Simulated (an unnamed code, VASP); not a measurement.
One calculation of Bi4O, two programs

```xyz
5
Lattice="3.5440 2.0461 3.0109 -3.5440 2.0461 3.0109 0.0000 -4.0923 3.0109" Properties=species:S:1:pos:R:3 pbc="T T T"
Bi    0.0000    2.0461    3.0109
Bi   -1.7720   -1.0231    3.0109
Bi    1.7720   -1.0231    3.0109
Bi    0.0000    0.0000    0.0000
O     0.0000    0.0000    4.5163
```

Alike in both runs: task relaxation of cell and atoms; functional PBE; k mesh 6 × 6 × 6; occupations gaussian, width 0.1 eV; no spin polarisation.

|  | VASP | unnamed code |
| --- | --- | --- |
| version | VASP 6.6.1 | unnamed code |
| potentials or method | VASP PAW PBE potentials, release 64 (Bi_d, O) | scalar-relativistic, plane waves, PAW |
| plane-wave cutoff (eV) | 600 | 420 |
| valence electrons in the cell | 66 | 66 |

```csv
,VASP,unnamed code,unnamed code less VASP
"gap on the k mesh at the Fermi level, each at its own relaxed structure (eV)",none,none,-
relaxed volume (Å³/atom),26.29,26.29,-0.001
relaxed length of the cell vector where the two differ most in proportion (Å),5.086,5.086,-0.0001
```

A gap of «none» marks a metal or a gap that the smearing closes.

Neither program's run includes spin-orbit coupling.

Run times:

|  | VASP | unnamed code |
| --- | --- | --- |
| wall time | not given | 84 s |
| run on | 1 core | 1 thread |
| processor | virtual AMD Turin | Intel Xeon at 2.5 GHz (Skylake/Cascade Lake) |
| launch command | `mpirun -np 1 vasp_std > vasp.out` | `dft run input.yaml --threads 1 --pin off --max-ram 2560MiB --backend cpu --events-out ev --progress --plain --runs-dir out` |

Each time is that of a single run on a shared host, so it is rough. The unnamed code's time covers its whole relaxation, of 4 steps. The unnamed code was a development build. These times show the scale of the cost.
